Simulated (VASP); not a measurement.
# CSO in VASP: further runs, part 2 of 2

VASP 6.6.1. The steps go on from the part before.

## (4) Single point, LDA

INCAR reads:

```
SYSTEM = CSO
ALGO     = Normal         ! electronic algorithm
EDIFF    = 1E-6           ! SCF threshold, eV
ENCUT    = 520            ! plane-wave cutoff, eV
GGA      = CA             ! functional
ISIF     = 2              ! what is computed and relaxed
ISMEAR   = -1             ! smearing method
LASPH    = .TRUE.         ! aspherical terms in the spheres
LCHARG   = .FALSE.        ! write CHGCAR
LREAL    = Auto         
LWAVE    = .FALSE.        ! write WAVECAR
NBANDS   = 101            ! bands
NELM     = 100            ! most SCF steps
PREC     = Accurate       ! precision mode
SIGMA    = 0.02           ! smearing width, eV
```

KPOINTS reads:

```
k-points
0
G
  1 1 1
  0 0 0
```

POSCAR reads:

```
CSO
1.0
    9.0734730000      0.0000000000      0.0000000000
    0.0000000000      9.0734730000      0.0000000000
    0.0000000000      0.0000000000      9.0734730000
O C S
10 10 10
Direct
    0.4171941659      0.9110954537      0.9375792489
    0.1198658992      0.4241154407      0.1646337626
    0.7255105074      0.3487969821      0.8672754082
    0.9271091676      0.8280511773      0.2708444716
    0.2976037952      0.1714668683      0.9129690472
    0.4691478114      0.4698311220      0.2707342602
    0.9223370147      0.7960017074      0.7424499968
    1.2095588977      0.5497784586      0.7571521952
    0.3395282049      0.8735133724      0.3491386374
    0.8409238667      0.1184772358      0.4698641854
    0.4315987935      0.8617097334      0.8165781724
    0.1766578244      0.5328940748      0.1224889301
    0.6615328001      0.2440851480      0.8133600001
    0.9368628749      0.7168258505      0.3372578504
    0.2014774277      0.1311846081      0.9861494050
    0.5025639025      0.4837838830      0.3898948065
    0.8323935058      0.7371378082      0.8059537952
    1.1332595578      0.4441739122      0.7406866147
    0.2467192000      0.9410839708      0.4141633529
    0.8064828098      0.1611841464      0.3512987805
    0.4237517431      0.7606018115      0.6724216846
    0.2589747057      0.6858013464      0.1004356325
    0.5718317562      0.1379736293      0.7226560326
    0.9430898180      0.5843958537      0.4469622602
    0.0853917789      0.0456936390      1.0885798635
    0.5584080098      0.4702058407      0.5612845269
    0.7148310245      0.6420143643      0.8853721172
    1.0595612066      0.2956310114      0.7273069529
    0.1202626602      1.0216925757      0.5107856716
    0.7781033789      0.1871389268      0.1825541334
```

Potentials or basis: VASP PAW LDA potentials, release 64 (O, C, S).

Launch:

```bash
$ cat potpaw_LDA.64/O/POTCAR potpaw_LDA.64/C/POTCAR potpaw_LDA.64/S/POTCAR > POTCAR
$ mpirun -np 1 vasp_gam > vasp.out
```

OUTCAR:

```text
SYSTEM = CSO
   EDIFF = 1E-6
   ENCUT = 520
   GGA = CA
   ISIF = 2
   ISMEAR = -1
   LASPH = .TRUE.
   LREAL = Auto
   NELM = 100
   PREC = Accurate

 ion  position               nearest neighbor table
   1  0.417  0.911  0.938-  11 1.19
   2  0.120  0.424  0.165-  12 1.18
   3  0.726  0.349  0.867-  13 1.22
   4  0.927  0.828  0.271-  14 1.18
   5  0.298  0.171  0.913-  15 1.16
   6  0.469  0.470  0.271-  16 1.13
   7  0.922  0.796  0.742-  17 1.13
   8  0.210  0.550  0.757-  18 1.19
[... 347 lines left out ...]
  Total       -2.0976996     -4.8627278     -9.7071130      2.0451379     -2.1771970      1.3894399
  in kB       -4.4991784    -10.4296537    -20.8199659      4.3864434     -4.6696857      2.9800921
  external PRESSURE =     -11.9162660 kB  Pullay stress =       0.0000000 kB

 VOLUME and BASIS-vectors are now :
 -----------------------------------------------------------------------------
  energy-cutoff  :      520.00
  volume of cell :      747.00
      direct lattice vectors                 reciprocal lattice vectors
     9.073473000  0.000000000  0.000000000     0.110211382  0.000000000  0.000000000
     0.000000000  9.073473000  0.000000000     0.000000000  0.110211382  0.000000000
     0.000000000  0.000000000  9.073473000     0.000000000  0.000000000  0.110211382

 POSITION                                       TOTAL-FORCE (eV/Angst)
 -----------------------------------------------------------------------------------
      3.78540      8.26680      8.50710         0.740549     -0.443462     -1.887549
      1.08760      3.84820      1.49380         0.117448      0.326250     -0.837502
      6.58290      3.16480      7.86920        -1.260544     -3.212610     -0.741406
      8.41210      7.51330      2.45750         0.102498     -0.956129     -0.000032
      2.70030      1.55580      8.28380         0.673761      1.085064     -0.645486
      4.25680      4.26300      2.45650        -1.126261      0.091949     -3.663294
[... 22 lines left out ...]
      1.09120      0.19683      4.63460         2.385793     -1.406215     -1.824123
      7.06010      1.69800      1.65640        -0.132978      0.393168      1.342889
 -----------------------------------------------------------------------------------
    total drift:                                0.028472      0.028800     -0.007789

  FREE ENERGIE OF THE ION-ELECTRON SYSTEM (eV)
  ---------------------------------------------------
  free  energy   TOTEN  =      -211.8269701275 eV

  energy  without entropy=     -211.8269701274  energy(sigma->0) =     -211.82697013
```

stdout:

```text
POSCAR found type information on POSCAR O C S
 POSCAR found :  3 types and      30 ions
 scaLAPACK will be used
 LDA part: xc-table for (Slater(with rela. corr.)+CA(PZ))
 , standard interpolation
 POSCAR, INCAR and KPOINTS ok, starting setup
 FFT: planning ... GRIDC
 FFT: planning ... GRID_SOFT
 FFT: planning ... GRID
 WAVECAR not read
 entering main loop
```

It took 2.1 min on 1 thread of Intel Xeon Platinum 8175M at 2.50GHz (Skylake/Cascade Lake), shared host; peak memory 0.5 GiB.

Results:

```
Free energy            : -211.8270 eV
Pressure               : -1.2 GPa
Largest force          : 6.926 eV/Å
Band gap on the k mesh : 3.59 eV
```

Forces on the atoms (eV/Å):
```
O    0.741 -0.443 -1.888
O    0.117  0.326 -0.838
O   -1.261 -3.213 -0.741
O    0.102 -0.956  0.000
O    0.674  1.085 -0.645
O   -1.126  0.092 -3.663
O    2.970  2.271 -2.039
O   -1.517 -1.143 -0.303
O   -1.833  1.559  1.156
O   -0.783  1.028 -0.838
C   -1.176 -1.386  0.441
C    0.786  1.182  0.986
C    2.104  4.247  1.488
C   -0.206  0.670  0.715
C   -1.826 -2.353  2.170
C    2.218 -0.832  6.509
C   -2.815 -2.294  1.939
C    2.556  2.494  0.613
C   -0.176 -0.248  0.681
C    0.463 -1.140 -0.407
S    0.486  1.939  1.606
S   -1.050 -1.608 -0.308
S   -0.698 -1.492 -0.813
S    0.039  0.288 -0.725
S    1.366  1.281 -1.361
S   -0.943  0.551 -2.992
S    0.010  0.439  0.167
S   -1.474 -1.331 -0.426
S    2.386 -1.406 -1.824
S   -0.133  0.393  1.343
```

Caveat: the k points lie up to 0.69 Å⁻¹ apart.

## (5) Single point, LDA

INCAR reads:

```
SYSTEM = CSO
ALGO = Normal ; EDIFF = 1E-7
ENCUT = 520 ; ISIF = 2
ISMEAR = -1 ; LASPH = .TRUE.
LCHARG = .FALSE. ; LREAL = Auto
LWAVE = .FALSE. ; NBANDS = 101
NELM = 80 ; PREC = Accurate
SIGMA = 0.02
```

KPOINTS is that of step 4.

POSCAR reads:

```
CSO
1.0
    9.0734730000      0.0000000000      0.0000000000
    0.0000000000      9.0734730000      0.0000000000
    0.0000000000      0.0000000000      9.0734730000
O C S
10 10 10
Direct
    0.4108459903      0.8469854928      0.9533504977
    0.0785476520      0.4395450342      0.1729767642
    0.7023330537      0.2981989366      0.8800929920
    0.9239020164      0.7838453919      0.2343645041
    0.2789890927      0.1725248976      0.9202099350
    0.5356052748      0.4775018342      0.2623361529
    0.9360473107      0.7817844391      0.8243370537
    1.2448926668      0.4836957139      0.7963654050
    0.3271184033      0.9244640944      0.3448734569
    0.8055460131      0.0841023057      0.4884899090
    0.3885392065      0.8091719676      0.8322943155
    0.1362653529      0.5529084618      0.1322536585
    0.6250528326      0.2282257301      0.8135804228
    0.9322670603      0.7214657497      0.3459204651
    0.1868854407      0.1141569496      0.9922771578
    0.5810013431      0.4734680976      0.3841748358
    0.8159940521      0.7453154928      0.8425439741
    1.1386819578      0.4189685691      0.7737610505
    0.2638680911      0.9626854017      0.4457609561
    0.8079706635      0.1281978797      0.3697591870
    0.3705196456      0.7798998245      0.6609817432
    0.2034281691      0.6985307610      0.0767181431
    0.5329712228      0.1153251903      0.7336771708
    0.8956217757      0.6105600358      0.4684314374
    0.0747674016      0.0486583252      1.1014305107
    0.6316985789      0.4819323318      0.5492384228
    0.6764444001      0.6641117464      0.8755853464
    1.0027582603      0.3221478700      0.7327293529
    0.1474958927      1.0069242505      0.5697377399
    0.7898519123      0.2269803415      0.2259774179
```

Potentials or basis: VASP PAW LDA potentials, release 64 (O, C, S).

Launch:

```bash
$ cat potpaw_LDA.64/O/POTCAR potpaw_LDA.64/C/POTCAR potpaw_LDA.64/S/POTCAR > POTCAR
$ mpirun -np 1 vasp_gam > vasp.out
```

OUTCAR:

```text
SYSTEM = CSO
   EDIFF = 1E-7
   ENCUT = 520
   ISIF = 2
   ISMEAR = -1
   LASPH = .TRUE.
   LREAL = Auto
   NELM = 80
   PREC = Accurate

 ion  position               nearest neighbor table
   1  0.411  0.847  0.953-  11 1.17
   2  0.079  0.440  0.173-  12 1.21
   3  0.702  0.298  0.880-  13 1.12
   4  0.924  0.784  0.234-  14 1.16
   5  0.279  0.173  0.920-  15 1.19
   6  0.536  0.478  0.262-  16 1.18
   7  0.936  0.782  0.824-  17 1.15
   8  0.245  0.484  0.796-  18 1.15
   9  0.327  0.924  0.345-  19 1.13
  10  0.806  0.084  0.488-  20 1.15
  11  0.389  0.809  0.832-   1 1.17  21 1.59
  12  0.136  0.553  0.132-   2 1.21  22 1.54
  13  0.625  0.228  0.814-   3 1.12  23 1.51
  14  0.932  0.721  0.346-   4 1.16  24 1.54
  15  0.187  0.114  0.992-   5 1.19  25 1.54
  16  0.581  0.473  0.384-   6 1.18  26 1.57
  17  0.816  0.745  0.843-   7 1.15  27 1.50
  18  0.139  0.419  0.774-   8 1.15  28 1.56
  19  0.264  0.963  0.446-   9 1.13  29 1.59
  20  0.808  0.128  0.370-  10 1.15  30 1.59
  21  0.371  0.780  0.661-  11 1.59
  22  0.203  0.699  0.077-  12 1.54
  23  0.533  0.115  0.734-  13 1.51
[... 229 lines left out ...]

 k-point     1 :       0.0000    0.0000    0.0000
  band No.  band energies     occupation
      1     -24.6631      2.00000
      2     -24.4854      2.00000
      3     -24.2688      2.00000
      4     -24.1522      2.00000
      5     -24.0289      2.00000
      6     -23.8782      2.00000
[... 84 lines left out ...]
     91       2.4642      0.00000
     92       2.5356      0.00000
 [bands above 92 left out]

------------------------ aborting loop because EDIFF is reached ----------------------------------------

  FORCE on cell =-STRESS in cart. coord.  units (eV):
  Direction    XX          YY          ZZ          XY          YZ          ZX
  --------------------------------------------------------------------------------------
  -------------------------------------------------------------------------------------
  Total       14.2947727      4.6015508      1.8029990      5.8942889      0.5188246     -0.8357743
  in kB       30.6596493      9.8694772      3.8671001     12.6421620      1.1127831     -1.7925816
  external PRESSURE =      14.7987422 kB  Pullay stress =       0.0000000 kB

 VOLUME and BASIS-vectors are now :
 -----------------------------------------------------------------------------
  energy-cutoff  :      520.00
  volume of cell :      747.00
      direct lattice vectors                 reciprocal lattice vectors
     9.073473000  0.000000000  0.000000000     0.110211382  0.000000000  0.000000000
     0.000000000  9.073473000  0.000000000     0.000000000  0.110211382  0.000000000
     0.000000000  0.000000000  9.073473000     0.000000000  0.000000000  0.110211382

 POSITION                                       TOTAL-FORCE (eV/Angst)
 -----------------------------------------------------------------------------------
      3.72780      7.68510      8.65020        -0.033650      0.142393      0.142359
      0.71270      3.98820      1.56950         1.467211      2.666852     -0.961171
      6.37260      2.70570      7.98550         3.498281      3.935345      3.129537
      8.38300      7.11220      2.12650         0.500169      1.511379     -0.954504
      2.53140      1.56540      8.34950        -1.121221     -0.676413      0.432727
      4.85980      4.33260      2.38030         0.606584     -0.148111      1.159736
[... 22 lines left out ...]
      1.33830      0.06283      5.16950         1.036223      0.096600     -1.275332
      7.16670      2.05950      2.05040         0.402045     -1.318113      1.015310
 -----------------------------------------------------------------------------------
    total drift:                                0.008008     -0.013530      0.013551

  FREE ENERGIE OF THE ION-ELECTRON SYSTEM (eV)
  ---------------------------------------------------
  free  energy   TOTEN  =      -211.6562787043 eV

  energy  without entropy=     -211.6562787043  energy(sigma->0) =     -211.65627870
```

OSZICAR:

```text
N       E                     dE             d eps       ncg     rms          rms(c)
DAV:   1     0.144051834063E+04    0.14405E+04   -0.81287E+04   210   0.142E+03
DAV:   2    -0.503340712794E+02   -0.14909E+04   -0.14323E+04   255   0.315E+02
DAV:   3    -0.220721284464E+03   -0.17039E+03   -0.16837E+03   236   0.115E+02
[... 13 lines left out ...]
DAV:  17    -0.211656277841E+03   -0.51868E-05   -0.21288E-05   244   0.155E-02    0.154E-02
DAV:  18    -0.211656278252E+03   -0.41124E-06   -0.24431E-06   244   0.505E-03    0.108E-02
DAV:  19    -0.211656278453E+03   -0.20099E-06   -0.37658E-07   212   0.229E-03    0.793E-03
DAV:  20    -0.211656278643E+03   -0.19062E-06   -0.86299E-07   231   0.345E-03    0.248E-03
DAV:  21    -0.211656278704E+03   -0.60978E-07   -0.20818E-07   148   0.166E-03
   1 F= -.21165628E+03 E0= -.21165628E+03  d E =-.292661E-11
```

Wall time 2.3 min (1 thread of Intel Xeon Platinum 8175M at 2.50GHz (Skylake/Cascade Lake), shared host); peak memory 0.5 GiB.

Results:

```
Free energy            : -211.6563 eV
Pressure               : 1.5 GPa
Largest force          : 6.125 eV/Å
Band gap on the k mesh : 3.60 eV
```

Forces on the atoms (eV/Å):
```
O   -0.034  0.142  0.142
O    1.467  2.667 -0.961
O    3.498  3.935  3.130
O    0.500  1.511 -0.955
O   -1.121 -0.676  0.433
O    0.607 -0.148  1.160
O    2.083  1.560 -0.609
O    1.659  1.221  0.578
O    2.437 -1.004 -2.605
O    0.399 -1.528  1.796
C    0.318  0.259 -2.424
C   -1.644 -2.818  0.877
C   -2.073 -2.669 -1.792
C   -1.028 -0.912 -0.115
C    1.338  0.980 -0.168
C   -0.624  0.252 -0.279
C    1.064 -0.518  0.085
C   -1.780 -1.663 -0.877
C   -4.085  1.591  3.351
C   -0.877  2.911 -2.711
S    0.465 -0.563  2.357
S   -0.121 -0.376  0.353
S   -1.307 -1.282 -1.438
S    1.092 -0.033  1.066
S   -0.198 -0.314 -0.215
S   -0.819 -0.510 -0.647
S   -2.744 -1.199  0.526
S    0.088  0.405  0.204
S    1.036  0.097 -1.275
S    0.402 -1.318  1.015
```

Caveat: the k points lie up to 0.69 Å⁻¹ apart.
